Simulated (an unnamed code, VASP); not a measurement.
**Ge in VASP and in the unnamed code**

File INCAR:

```
ALGO = Fast ; EDIFF = 1E-6
ENCUT = 520 ; ISIF = 2
ISMEAR = 0 ; LASPH = True
LCHARG = False ; LREAL = False
LWAVE = False ; NBANDS = 66
NELM = 60 ; PREC = Accurate
SIGMA = 0.15
```

KPOINTS

```
k-points
0
Gamma
  9 9 9
```

POSCAR

```
Ge
1.0
    4.9777000000      2.8738764349      2.0754666667
   -4.9777000000      2.8738764349      2.0754666667
    0.0000000000     -5.7477528699      2.0754666667
Ge
8
Direct
    0.7160372198      0.7160372198      0.7160372198
    0.2839627802      0.2839627802      0.2839627802
    0.0289443365      0.7253625346      0.5322921793
    0.5322921793      0.0289443365      0.7253625346
    0.7253625346      0.5322921793      0.0289443365
    0.9710556635      0.2746374654      0.4677078207
    0.4677078207      0.9710556635      0.2746374654
    0.2746374654      0.4677078207      0.9710556635
```

Input for the unnamed code:

```yaml
crystal:
  lattice:
    - [4.9777, 2.8738764349, 2.0754666667]
    - [-4.9777, 2.8738764349, 2.0754666667]
    - [0.0, -5.7477528699, 2.0754666667]
  atoms:
    - { symbol: Ge, position: [0.7160372198, 0.7160372198, 0.7160372198] }
    - { symbol: Ge, position: [0.2839627802, 0.2839627802, 0.2839627802] }
    - { symbol: Ge, position: [0.0289443365, 0.7253625346, 0.5322921793] }
    - { symbol: Ge, position: [0.5322921793, 0.0289443365, 0.7253625346] }
    - { symbol: Ge, position: [0.7253625346, 0.5322921793, 0.0289443365] }
    - { symbol: Ge, position: [0.9710556635, 0.2746374654, 0.4677078207] }
    - { symbol: Ge, position: [0.4677078207, 0.9710556635, 0.2746374654] }
    - { symbol: Ge, position: [0.2746374654, 0.4677078207, 0.9710556635] }
basis:
  ecutwfc: 420
kpoints:
  mp_grid: { grid: [9, 9, 9] }
hamiltonian:
  xc: lda
  pseudopotentials: { kind: paw, paw: { folder: soft_1 } }
scf:
  occupations: { method: gaussian, width: 0.15 }
output:
  forces: true
  stress: true
  eigenvalues: true
```

Alike in both runs: task single point; functional LDA; k mesh 9 × 9 × 9; occupations gaussian, width 0.15 eV; no spin polarisation.

```csv
,VASP,unnamed code
version,VASP 6.6.1,unnamed code
potentials or method,"VASP PAW LDA potentials, release 64 (Ge_d)","scalar-relativistic, plane waves, PAW"
plane-wave cutoff (eV),520,420
valence electrons in the cell,112,112
```

|  | VASP | unnamed code | unnamed code less VASP |
| --- | --- | --- | --- |
| gap on the k mesh at the Fermi level (eV) | none | none | - |
| pressure (GPa) | -6.3 | -6.2 | +0.02 |
| traceless stress, the component that is largest in VASP (GPa) | -3.30 | -3.26 | +0.033 |
| rms of the force components (eV/Å) | 0.204 | 0.204 | +0.0003 |

The unnamed code warns that its potentials were made for another functional, while VASP's fit it. LDA's correlation is that of Perdew and Zunger in VASP and of Perdew and Wang (1992) in the unnamed code. Atom by atom the forces differ by 0.003 eV/Å (rms over components). A gap of «none» marks a metal or a gap that the smearing closes.

Run times:

- unnamed code: 7 s of wall time on 4 threads of an AMD EPYC 9R45 (Zen 5), started by `dft run input.yaml --threads 4 --pin off --max-ram 8192MiB --backend cpu --events-out ev --progress --plain --runs-dir out`.

Each time is that of a single run on a host shared with other jobs, which can slow it. A run may also have computed things that aren't shown. The unnamed code was a development build.
